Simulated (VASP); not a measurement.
In4SbAs3: single point with PBE

The system is In4SbAs3.

```
As Sb In
1.0
     4.38998    0.00000    0.00000
    -2.19499    3.80183    0.00000
     0.00000    0.00000   14.45606
As Sb In
3 1 4
Direct
  0.66667 0.33333 0.99297
  0.66667 0.33333 0.50742
  0.33333 0.66667 0.75008
  0.33333 0.66667 0.24805
  0.66667 0.33333 0.80898
  0.66667 0.33333 0.32454
  0.33333 0.66667 0.56624
  0.33333 0.66667 0.05172
```

* Program: VASP 6.6.1
* Task: single point
* Functional: PBE
* Potentials or basis: VASP PAW PBE potentials, release 64 (As, Sb, In_d)
* Cutoff: 520 eV
* k mesh: 6 × 6 × 2
* Occupations: fermi-dirac, width 0.02 eV
* Spin: non-collinear spin, zero start, spin-orbit coupling
* Starting moments: [[0.0, 0.0, 0.0], [0.0, 0.0, 0.0], [0.0, 0.0, 0.0], [0.0, 0.0, 0.0], [0.0, 0.0, 0.0], [0.0, 0.0, 0.0], [0.0, 0.0, 0.0], [0.0, 0.0, 0.0]] μB

The pressure is 1.8 GPa and the largest force is 0.077 eV/Å. The net moment is 0.00 μB per cell and the valence electrons inside the program's atomic spheres are As 2.78; Sb 2.52; In 11.41, 11.49, 11.40 (each value once).

Forces in eV/Å, atoms in the order of the input:
```
As   0.000  0.000  0.053
As   0.000  0.000  0.014
As   0.000  0.000  0.045
Sb   0.000  0.000 -0.077
In   0.000  0.000 -0.063
In   0.000  0.000  0.077
In   0.000  0.000 -0.015
In   0.000  0.000 -0.034
```

Moments on the atoms (μB; x, y, z):
```
As  0.00 0.00 0.00
As  0.00 0.00 0.00
As  0.00 0.00 0.00
Sb  0.00 0.00 0.00
In  0.00 0.00 0.00
In  0.00 0.00 0.00
In  0.00 0.00 0.00
In  0.00 0.00 0.00
```

Wall time 9.4 min on 4 MPI ranks on Oxide Virtual Turin-like Processor, with other jobs on the host, peak memory 1.4 GiB a rank.
